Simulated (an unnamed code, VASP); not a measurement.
## Two plane-wave programs on Zn9O8

```
Zn O
1.0
    -3.21900   -5.57547    0.00000
     4.82850   -2.78774    0.00000
     0.00000    0.00000    5.14890
Zn O
9 8
Direct
  0.48953 0.31950 0.02227
  0.48379 0.67347 0.47678
  0.25735 0.83023 0.98392
  0.25721 0.17318 0.50531
  0.02502 0.31945 0.02239
  0.03088 0.67354 0.47675
  0.75734 0.84510 0.00900
  0.75715 0.13300 0.48053
  0.75738 0.49312 0.71589
  0.50868 0.32909 0.39130
  0.50617 0.65870 0.87852
  0.25735 0.85270 0.35977
  0.25726 0.15873 0.87596
  0.00570 0.32912 0.39141
  0.00851 0.65869 0.87855
  0.75732 0.81151 0.37804
  0.75727 0.16855 0.88815
```

Alike in both runs: functional LDA; k mesh 2 × 2 × 2; occupations gaussian, width 0.05 eV; no spin polarisation.

The unnamed code relaxed the structure, and its values are those at the end. VASP's run is a single point on that final structure, the one shown.

|  | VASP | unnamed code |
| --- | --- | --- |
| version | VASP 6.6.1 | unnamed code |
| potentials or method | VASP PAW LDA potentials, release 64 (Zn, O), cutoff 520 eV | scalar-relativistic, plane waves, PAW |
| valence electrons in the cell | 156 | 156 |

The unnamed code gave:

```
rms of the force components (eV/Å) : 0.002
```

What did VASP give for the same quantities?

rms of the force components (eV/Å): 0.019.

LDA's correlation is that of Perdew and Zunger in VASP and of Perdew and Wang (1992) in the unnamed code.

The k mesh is coarse, so the values compare programs but aren't converged.

Cost of the runs:

|  | unnamed code | VASP |
| --- | --- | --- |
| wall time | 60 s | not given |
| run on | 2 threads | 1 core |
| processor | Arm Neoverse V1 | Intel Xeon 6975P-C |
| launch command | `dft run input.yaml --threads 2 --pin off --max-ram 5120MiB --backend cpu --events-out ev --progress --plain --runs-dir out` | `mpirun -np 1 vasp_std > vasp.out` |

Each time is that of a single run on a shared host, so it is rough. The unnamed code's time covers its whole relaxation, of 9 steps. The unnamed code was a development build. These times show the scale of the cost.
